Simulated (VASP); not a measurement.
Wanted: the native input for a VASP 6.6.1 run.

- Task: single point
- Functional: LDA
- Potentials or basis: VASP PAW LDA potentials, release 64 (Pd, S)
- Cutoff: 500 eV
- k mesh: 6 × 6 × 6
- Occupations: gaussian, width 0.05 eV
- Spin: collinear spin
- Starting moments: [0.17, 0.08, 0.08] μB
- Hubbard terms: Pd d U = 3.0 eV, J = 0.9 eV
- Dipole correction: no
- LDAUTYPE: 1
- Hund's J: 0.9
- Further INCAR settings: ALGO = Normal; EDIFF = 1e-06; NBANDS = 22

The structure of PdS2 lies in POSCAR:

```
PdS2
1.0
    0.0000000000      2.9540081000      2.9540081000
    2.9540081000      0.0000000000      2.9540081000
    2.9540081000      2.9540081000      0.0000000000
Pd S
1 2
Direct
    0.0000000000      0.0000000000      0.0000000000
    0.2500000000      0.2500000000      0.2500000000
    0.7500000000      0.7500000000      0.7500000000
```

The input as run:

INCAR

```
SYSTEM = PdS2
PREC = Accurate
ENCUT = 500
EDIFF = 1E-6
ISMEAR = 0
SIGMA = 0.05
LREAL = .FALSE.
LASPH = .TRUE.
NELM = 200
ALGO = Normal
ISIF = 2
LWAVE = .FALSE.
LCHARG = .FALSE.
ISPIN = 2
MAGMOM = 0.17 0.08 0.08
LORBIT = 11
LMAXMIX = 4
LDAU = .TRUE.
LDAUTYPE = 1
LDAUL = 2 -1
LDAUU = 3 0
LDAUJ = 0.9 0
LDAUPRINT = 1
NBANDS = 22
GGA_COMPAT = .FALSE.
```

KPOINTS

```
Automatic mesh
0
G
  6 6 6
  0 0 0
```

Potentials or basis: VASP PAW LDA potentials, release 64 (Pd, S).

Launch:

```bash
$ cat potpaw_LDA.64/Pd/POTCAR potpaw_LDA.64/S/POTCAR > POTCAR
$ mpirun -np 1 vasp_std > vasp.out
```

It gave:

The pressure is -5.9 GPa. The net moment is 0.36 μB per cell. The site moments are Pd +0.20; S +0.06 μB and the valence electrons inside the program's atomic spheres are Pd 9.58; S 3.53.

Caveat: the cell stands under tension; a moment this small can come from the mesh or the smearing.

Run time: 43 s on 1 thread of Intel Xeon 8481C (shared host), peak memory 0.17 GiB.
